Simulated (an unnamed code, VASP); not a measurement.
# One calculation of K3TeH, two programs

```
CELL_PARAMETERS angstrom
5.38882 0.00000 0.00000
0.00000 5.38882 0.00000
0.00000 0.00000 5.38882
ATOMIC_POSITIONS crystal
K 0.00000 0.50000 0.50000
K 0.50000 0.00000 0.50000
K 0.50000 0.50000 0.00000
Te 0.00000 0.00000 0.00000
H 0.50000 0.50000 0.50000
```

Change from the starting cell: species swapped into the TmBPd3 type (Pm-3m, No. 221).

Alike in both runs: functional PBE; k mesh 4 × 4 × 4; occupations gaussian, width 0.02 eV; no spin polarisation.

The unnamed code relaxed the structure, and its values are those at the end. VASP's run is a single point on that final structure, the one shown.

```csv
,VASP,unnamed code
version,VASP 6.6.1,unnamed code
potentials or method,"VASP PAW PBE potentials, release 64 (K_sv, Te, H)","scalar-relativistic, plane waves, PAW"
plane-wave cutoff (eV),520,420
valence electrons in the cell,34,44
```

```csv
,VASP,unnamed code,unnamed code less VASP
gap on the k mesh at the Fermi level (eV),2.99,2.99,+0.003
least direct gap on the mesh (eV),3.04,3.04,+0.002
pressure (GPa),0.0,0.0,-0.02
```

With one functional, cell and mesh, what is left measures potentials, basis and numerics. VASP's potentials hold 34 valence electrons a cell and the unnamed code's 44, so a difference there can come from the potentials and not from the codes.

Neither program's run includes spin-orbit coupling.

Run times:

- unnamed code: 6.4 s of wall time on 1 thread of an Arm Neoverse V1, started by `dft run input.yaml --threads 1 --pin off --max-ram 2560MiB --backend cpu --events-out ev --progress --plain --runs-dir out`.

Each run was timed once on a shared host, so it is rough. The unnamed code's time covers its whole relaxation, of 2 steps. The unnamed code was a development build.
